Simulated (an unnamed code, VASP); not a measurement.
Ti3H2: VASP beside the unnamed code

INCAR

```
SYSTEM = Ti3H2
ALGO = Normal
EDIFF = 1E-6
EDIFFG = -0.01
ENCUT = 600
GGA = PE
IBRION = 2
ISIF = 3
ISMEAR = 0
LASPH = .TRUE.
LCHARG = .FALSE.
LREAL = .FALSE.
LWAVE = .FALSE.
NELM = 100
NSW = 100
PREC = Accurate
SIGMA = 0.1
```

KPOINTS

```
k-points
0
G
  12 12 6
  0 0 0
```

The input POSCAR:

```
Ti3H2
1.0
    2.9345527889      0.0000000000      0.0000000000
   -1.4672763944      2.5413972639      0.0000000000
    0.0000000000      0.0000000000      7.2618214903
Ti H
3 2
Direct
    0.0000000000      0.0000000000      0.0000000000
    0.3333333333      0.6666666667      0.6602017350
    0.6666666667      0.3333333333      0.3397982650
    0.3333333333      0.6666666667      0.1646213733
    0.6666666667      0.3333333333      0.8353786267
```

Input for the unnamed code:

```yaml
crystal:
  lattice:
    - [2.9345527889, 0.0, 0.0]
    - [-1.4672763944, 2.5413972639, 0.0]
    - [0.0, 0.0, 7.2618214903]
  atoms:
    - { symbol: Ti, position: [0.0, 0.0, 0.0] }
    - { symbol: Ti, position: [0.3333333333, 0.6666666667, 0.660201735] }
    - { symbol: Ti, position: [0.6666666667, 0.3333333333, 0.339798265] }
    - { symbol: H, position: [0.3333333333, 0.6666666667, 0.1646213733] }
    - { symbol: H, position: [0.6666666667, 0.3333333333, 0.8353786267] }
basis:
  ecutwfc: 420
kpoints:
  mp_grid: { grid: [12, 12, 6] }
hamiltonian:
  xc: pbe
scf:
  occupations: { method: gaussian, width: 0.1 }
output:
  forces: true
  stress: true
  eigenvalues: true
relax:
  adjacent_minimum: "off"
  f_tol: 0.01
  max_steps: 80
  cell: { stress_tol: 0.05 }
```

Alike in both runs: task relaxation of cell and atoms; functional PBE; k mesh 12 × 12 × 6; occupations gaussian, width 0.1 eV; no spin polarisation.

|  | VASP | unnamed code |
| --- | --- | --- |
| version | VASP 6.6.1 | unnamed code |
| potentials or method | VASP PAW PBE potentials, release 64 (Ti_sv, H) | scalar-relativistic, plane waves, PAW |
| plane-wave cutoff (eV) | 600 | 420 |
| valence electrons in the cell | 38 | 38 |

|  | VASP | unnamed code | unnamed code less VASP |
| --- | --- | --- | --- |
| gap on the k mesh at the Fermi level, each at its own relaxed structure (eV) | none | none | - |
| relaxed volume (Å³/atom) | 10.84 | 10.85 | +0.010 |
| relaxed length of the cell vector where the two differ most in proportion (Å) | 7.255 | 7.262 | +0.0065 |

A gap of «none» marks a metal or a gap that the smearing closes.

Run times:

|  | VASP | unnamed code |
| --- | --- | --- |
| wall time | not given | 35 s |
| run on | 1 core | 1 thread |
| processor | AMD EPYC 9R45 (Zen 5) | Arm Neoverse V2 |
| launch command | `mpirun -np 1 vasp_std > vasp.out` | `dft run input.yaml --threads 1 --pin off --max-ram 2560MiB --backend cpu --events-out ev --progress --plain --runs-dir out` |

Each run was timed once on a shared host, so it is rough. The unnamed code's time covers its whole relaxation, of 5 steps. The unnamed code was a development build.
